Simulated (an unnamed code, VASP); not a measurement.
# TaC in VASP and in the unnamed code

The input INCAR:

```
SYSTEM = TaC
  PREC = Accurate
  ENCUT = 600
  EDIFF = 1E-6
  ISMEAR = -1
  SIGMA = 0.0334
  LREAL = .FALSE.
  LASPH = .TRUE.
  NELM = 120
  ALGO = Normal
  ISIF = 2
  LWAVE = .FALSE.
  LCHARG = .FALSE.
  GGA = PE
  NBANDS = 14
  GGA_COMPAT = .FALSE.
```

KPOINTS

```
Automatic mesh
0
G
  13 13 13
  0 0 0
```

Contents of POSCAR:

```
TaC
1.0
    0.0000000000      2.2029680000      2.2029680000
    2.2029680000      0.0000000000      2.2029680000
    2.2029680000      2.2029680000      0.0000000000
C Ta
1 1
Direct
    0.0000000000      0.0000000000      0.0000000000
    0.5000000000      0.5000000000      0.5000000000
```

Input for the unnamed code:

```yaml
crystal:
  lattice:
    - [0.0, 2.202968, 2.202968]
    - [2.202968, 0.0, 2.202968]
    - [2.202968, 2.202968, 0.0]
  atoms:
    - { symbol: C, position: [0.0, 0.0, 0.0] }
    - { symbol: Ta, position: [0.5, 0.5, 0.5] }
  symmetry: { tolerance: 0.0003 }
kpoints:
  mp_grid: { grid: [13, 13, 13], shift: [0, 0, 0] }
  band_path:
    path:
      - [0.0, 0.0, 0.0]
      - [0.5, 0.0, 0.5]
      - [0.625, 0.25, 0.625]
      - [0.375, 0.375, 0.75]
      - [0.0, 0.0, 0.0]
      - [0.5, 0.5, 0.5]
      - [0.5, 0.25, 0.75]
      - [0.5, 0.0, 0.5]
    npoints: 8
magnetization:
  spin_polarized: false
scf:
  occupations: { method: fermi_dirac, width: 0.0334 }
  lower_state_search: "off"
  max_iter: 200
hamiltonian:
  pseudopotentials: { kind: paw }
  xc: pbe
basis:
  ecutwfc: 420
  fft_grid_basis: typed
output:
  forces: true
  stress: true
  eigenvalues: true
  bader: true
  populations: true
  elf: true
  write_potential: true
  volumetric_format: npy
  dos:
    e_range: [-12, 8]
    de: 0.05
    projected: { site_lists: { C: [C], Ta: [Ta] } }
checkpoint:
  read: saved_state
```

Alike in both runs: task single point; functional PBE; k mesh 13 × 13 × 13; occupations fermi-dirac, width 0.0334 eV; no spin polarisation.

|  | VASP | unnamed code |
| --- | --- | --- |
| version | VASP 6.6.1 | unnamed code |
| potentials or method | VASP PAW PBE potentials, release 64 (C, Ta_pv), cutoff 600 eV | PAW plane waves |
| valence electrons in the cell | 15 | 17 |

```tsv
	VASP	unnamed code	unnamed code less VASP
pressure (GPa)	17.5	16.8	-0.74
```

VASP's potentials hold 15 valence electrons a cell and the unnamed code's 17, so a difference there can come from the potentials and not from the codes.

Spin-orbit coupling is off throughout.
